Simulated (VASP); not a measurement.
# Zn in VASP: single point with PBE

Aim: the single point of Zn with PBE.

All numbers are computed with VASP 6.6.1; they aren't measurements. Logs are shortened: lines on timing, memory, paths and dates and some standing lists are left out, and cuts for length are marked.

**1. The cell of the first run**

The cell holds a sublattice, 1 atom: a = 3.336 Å, b = 3.336 Å, c = 3.336 Å, α = 90.00°, β = 90.00°, γ = 90.00°.

**2. Single point, PBE**

INCAR reads:

```
PREC = Accurate
ENCUT = 400
EDIFF = 1E-6
ISMEAR = 0
SIGMA = 0.1
LREAL = False
LASPH = True
NELM = 120
ALGO = Normal
ISIF = 2
LWAVE = False
LCHARG = False
GGA = PE
NBANDS = 12
GGA_COMPAT = False
```

KPOINTS reads:

```
regular mesh
0
Gamma
  10 10 10
```

POSCAR reads:

```
Zn
1.0
    3.3360000000      0.0000000000      0.0000000000
    0.0000000000      3.3360000000      0.0000000000
    0.0000000000      0.0000000000      3.3360000000
Zn
1
Direct
    0.0000000000      0.0000000000      0.0000000000
```

Potentials or basis: VASP PAW PBE potentials, release 64 (Zn).

The run is started by

```bash
> cat potpaw_PBE.64/Zn/POTCAR > POTCAR
> mpirun -np 1 vasp_std > vasp.out
```

OUTCAR:

```text
PREC = Accurate
   ENCUT = 400
   EDIFF = 1E-6
   ISMEAR = 0
   LREAL = False
   LASPH = True
   NELM = 120
   ISIF = 2
   GGA = PE

 ion  position               nearest neighbor table
   1  0.000  0.000  0.000-

  LATTYP: Found a simple cubic cell.
 ALAT       =     3.3360000000

  Lattice vectors:

 A1 = (   3.3360000000,   0.0000000000,   0.0000000000)
 A2 = (   0.0000000000,   3.3360000000,   0.0000000000)
 A3 = (   0.0000000000,   0.0000000000,   3.3360000000)

Analysis of symmetry for initial positions (statically):
=====================================================================
 Subroutine PRICEL returns:
 Original cell was already a primitive cell.

 Routine SETGRP: Setting up the symmetry group for a
 simple cubic supercell.

 Subroutine GETGRP returns: Found 48 space group operations
 (whereof 48 operations were pure point group operations)
 out of a pool of 48 trial point group operations.

The static configuration has the point symmetry O_h .

Analysis of symmetry for dynamics (positions and initial velocities):
=====================================================================
 Subroutine PRICEL returns:
 Original cell was already a primitive cell.

 Routine SETGRP: Setting up the symmetry group for a
 simple cubic supercell.

 Subroutine GETGRP returns: Found 48 space group operations
 (whereof 48 operations were pure point group operations)
 out of a pool of 48 trial point group operations.

The dynamic configuration has the point symmetry O_h .

 Subroutine INISYM returns: Found 48 space group operations
 (whereof 48 operations are pure point group operations),
 and found     1 'primitive' translations

----------------------------------------------------------------------------------------

                                     Primitive cell

  volume of cell :      37.1260

  direct lattice vectors                    reciprocal lattice vectors
     3.336000000  0.000000000  0.000000000     0.299760192  0.000000000  0.000000000
     0.000000000  3.336000000  0.000000000     0.000000000  0.299760192  0.000000000
     0.000000000  0.000000000  3.336000000     0.000000000  0.000000000  0.299760192

  length of vectors
     3.336000000  3.336000000  3.336000000     0.299760192  0.299760192  0.299760192

  position of ions in fractional coordinates (direct lattice)
     0.000000000  0.000000000  0.000000000

  ion indices of the primitive-cell ions
   primitive index   ion index
                 1           1

----------------------------------------------------------------------------------------

 KPOINTS: regular mesh

Automatic generation of k-mesh.
 Grid dimensions read from file:
 generate k-points for:   10   10   10

 Generating k-lattice:

  Cartesian coordinates                     Fractional coordinates (reciprocal lattice)
     0.029976019  0.000000000  0.000000000     0.100000000  0.000000000  0.000000000
     0.000000000  0.029976019  0.000000000     0.000000000  0.100000000  0.000000000
     0.000000000  0.000000000  0.029976019     0.000000000  0.000000000  0.100000000

  Length of vectors
     0.029976019  0.029976019  0.029976019

  Shift w.r.t. Gamma in fractional coordinates (k-lattice)
     0.000000000  0.000000000  0.000000000

 Subroutine IBZKPT returns following result:
 ===========================================

 Found     56 irreducible k-points:

 Following reciprocal coordinates:
            Coordinates               Weight
  0.000000  0.000000  0.000000      1.000000
  0.100000  0.000000  0.000000      6.000000
  0.200000  0.000000  0.000000      6.000000
  0.300000  0.000000  0.000000      6.000000
  0.400000  0.000000  0.000000      6.000000
  0.500000  0.000000  0.000000      3.000000
[... 16 lines left out ...]
  0.200000  0.100000  0.100000     24.000000
  0.300000  0.100000  0.100000     24.000000
 [... further k-points ...]
   k-points           NKPTS =     56   k-points in BZ     NKDIM =     56   number of bands    NBANDS=     12
   number of dos      NEDOS =    301   number of ions     NIONS =      1
   total plane-waves  NPLWV =  13824
   dimension x,y,z NGX =    24 NGY =   24 NGZ =   24
   dimension x,y,z NGXF=    48 NGYF=   48 NGZF=   48
   ions per type =               1
   NGX,Y,Z   is equivalent  to a cutoff of  11.96, 11.96, 11.96 a.u.
   NGXF,Y,Z  is equivalent  to a cutoff of  23.92, 23.92, 23.92 a.u.
 SYSTEM =  unknown system
   PREC   = accura    normal or accurate (medium, high low for compatibility)
   ISTART =      0    job   : 0-new  1-cont  2-samecut
   ICHARG =      2    charge: 1-file 2-atom 10-const
   ISPIN  =      1    spin polarized calculation?
   LNONCOLLINEAR =      F non collinear calculations
   LSORBIT =      F    spin-orbit coupling
   LASPH  =      T    aspherical Exc in radial PAW
   ENCUT  =  400.0 eV  29.40 Ry    5.42 a.u.   5.44  5.44  5.44*2*pi/ulx,y,z
   NELM   =    120;   NELMIN=  2; NELMDL= -5     # of ELM steps
   EDIFF  = 0.1E-05   stopping-criterion for ELM
   LREAL  =      F    real-space projection
   EDIFFG = 0.1E-04   stopping-criterion for IOM
   NSW    =      0    number of steps for IOM
   IBRION =     -1    ionic relax: 0-MD 1-quasi-New 2-CG
   NFREE  =      0    steps in history (QN), initial steepest desc. (CG)
   ISIF   =      2    stress and relaxation
   ISYM   =      2    0-nonsym 1-usesym 2-fastsym
   POTIM  = 0.5000    time-step for ionic-motion
   TEBEG  =    0.0;   TEEND  =   0.0 temperature during run
   PSTRESS=    0.0 pullay stress
   NELECT =      12.0000    total number of electrons
   NUPDOWN=      -1.0000    fix difference up-down
   EMIN   =  10.00;   EMAX   =-10.00  energy-range for DOS
   EFERMI =   0.00;   METHOD = LEGACY
   ISMEAR =     0;   SIGMA  =   0.10  broadening in eV -4-tet -1-fermi 0-gaus
   EFERMI_NEDOS =   21; number of points for ismear=-14 and -15
   IALGO  =     38    algorithm
   IMIX   =      4    mixing-type and parameters
     AMIX     =   0.40;   BMIX     =  1.00
     AMIX_MAG =   1.60;   BMIX_MAG =  1.00
  volume/ion in A,a.u.               =      37.13       250.54
  Fermi-wavevector in a.u.,A,eV,Ry     =   1.123507  2.123121 17.174205  1.262268
  Thomas-Fermi vector in A             =   2.260174
   LORBIT       =      0    0 simple, 1 ext, 2 COOP (PROOUT), +10 PAW based schemes
   GGA     = PE    functional components
   LHFCALC =     F    Hartree Fock is set to
   AEXX    =    0.0000 exact exchange contribution
   IVDW    =     0    specifies the selected vdW correction
   LEPSILON=     F    determine dielectric tensor
   LRPA    =     F    only Hartree local field effects (RPA)
 non-spin polarized calculation
 Gauss-broadening in eV      SIGMA  =   0.10
  energy-cutoff  :      400.00
  volume of cell :       37.13
 maximum number of plane-waves:       691
 NGX is ok and might be reduce to    24
   NGX = 11   NGY = 11   NGZ = 11

 number of electron      11.9999968 magnetization

 Free energy of the ion-electron system (eV)
  ---------------------------------------------------
  ext. energy  EPLUGINS =         0.00000000
  ---------------------------------------------------
  free energy    TOTEN  =        -0.31954393 eV

  energy without entropy =       -0.31661864  energy(sigma->0) =       -0.31808128

 E-fermi :  -0.9774     XC(G=0):  -7.4105

 val. band max:       -0.9936921391   @ k =   0.5000   0.4000   0.3000
 cond. band min:      -0.9299073662   @ k =   0.5000   0.2000   0.1000
 fundamental gap:      0.0637847729
 Fermi energy:        -0.9774390447

 k-point     1 :       0.0000    0.0000    0.0000
  band No.  band energies     occupation
      1      -7.7283      2.00000
      2      -7.7283      2.00000
      3      -7.4574      2.00000
      4      -7.4574      2.00000
      5      -7.4574      2.00000
      6      -6.4397      2.00000
      7       6.5167      0.00000
      8       6.5167      0.00000
      9       6.5167      0.00000
     10       9.2763      0.00000
     11       9.2763      0.00000
     12       9.2853      0.00000

 k-point     2 :       0.1000    0.0000    0.0000
  band No.  band energies     occupation
      1      -7.7261      2.00000
      2      -7.7116      2.00000
      3      -7.4647      2.00000
      4      -7.4647      2.00000
      5      -7.4567      2.00000
      6      -6.3108      2.00000
      7       4.9821      0.00000
      8       6.6430      0.00000
      9       6.6430      0.00000
     10       9.3939      0.00000
     11       9.3975      0.00000
     12      11.0424      0.00000

 k-point     3 :       0.2000    0.0000    0.0000
  band No.  band energies     occupation
      1      -7.7205      2.00000
      2      -7.6720      2.00000
      3      -7.4840      2.00000
      4      -7.4840      2.00000
      5      -7.4549      2.00000
      6      -5.9212      2.00000
      7       2.8173      0.00000
      8       7.0069      0.00000
      9       7.0069      0.00000
     10       9.7444      0.00000
     11       9.7459      0.00000
     12      13.7975      0.00000
[... 286 lines left out ...]
 k-point    23 :       0.2000    0.1000    0.1000
  band No.  band energies     occupation
      1      -7.6931      2.00000
      2      -7.6545      2.00000
      3      -7.4957      2.00000
      4      -7.4914      2.00000
      5      -7.4700      2.00000
      6      -5.6670      2.00000
      7       3.0700      0.00000
      8       5.5589      0.00000
      9       5.6571      0.00000
     10      11.4015      0.00000
     11      11.6458      0.00000
     12      13.6986      0.00000

 k-point    24 :       0.3000    0.1000    0.1000
  band No.  band energies     occupation
      1      -7.6863      2.00000
      2      -7.6064      2.00000
      3      -7.5217      2.00000
      4      -7.5163      2.00000
      5      -7.4676      2.00000
      6      -5.0315      2.00000
      7       1.0979      0.00000
      8       6.1187      0.00000
      9       6.2478      0.00000
     10      11.3827      0.00000
     11      12.0310      0.00000
     12      13.1598      0.00000

 [... further k-points ...]

------------------------ aborting loop because EDIFF is reached ----------------------------------------

  FORCE on cell =-STRESS in cart. coord.  units (eV):
  Direction    XX          YY          ZZ          XY          YZ          ZX
  --------------------------------------------------------------------------------------
  -------------------------------------------------------------------------------------
  Total       -0.8036225     -0.8036225     -0.8036225      0.0000000      0.0000000     -0.0000000
  in kB      -34.6804365    -34.6804365    -34.6804365      0.0000000      0.0000000     -0.0000000
  external PRESSURE =     -34.6804365 kB  Pullay stress =       0.0000000 kB

 VOLUME and BASIS-vectors are now :
 -----------------------------------------------------------------------------
  energy-cutoff  :      400.00
  volume of cell :       37.13
      direct lattice vectors                 reciprocal lattice vectors
     3.336000000  0.000000000  0.000000000     0.299760192  0.000000000  0.000000000
     0.000000000  3.336000000  0.000000000     0.000000000  0.299760192  0.000000000
     0.000000000  0.000000000  3.336000000     0.000000000  0.000000000  0.299760192

 POSITION                                       TOTAL-FORCE (eV/Angst)
 -----------------------------------------------------------------------------------
      0.00000      0.00000      0.00000         0.000000      0.000000      0.000000
 -----------------------------------------------------------------------------------
    total drift:                                0.000000     -0.000000      0.000000

  FREE ENERGIE OF THE ION-ELECTRON SYSTEM (eV)
  ---------------------------------------------------
  free  energy   TOTEN  =        -0.3195439274 eV

  energy  without entropy=       -0.3166186353  energy(sigma->0) =       -0.31808128
```

Run time: 14 s. Hardware: 1 thread of Intel Xeon 8259CL, shared host; peak memory 0.14 GiB.

Results:

```yaml
Free_energy: -0.3195 eV
Pressure: -3.5 GPa
Band_gap_on_the_k_mesh: zero (band 6 reaches 1.03 eV, above the bottom of band 7 at -1.59 eV)
```
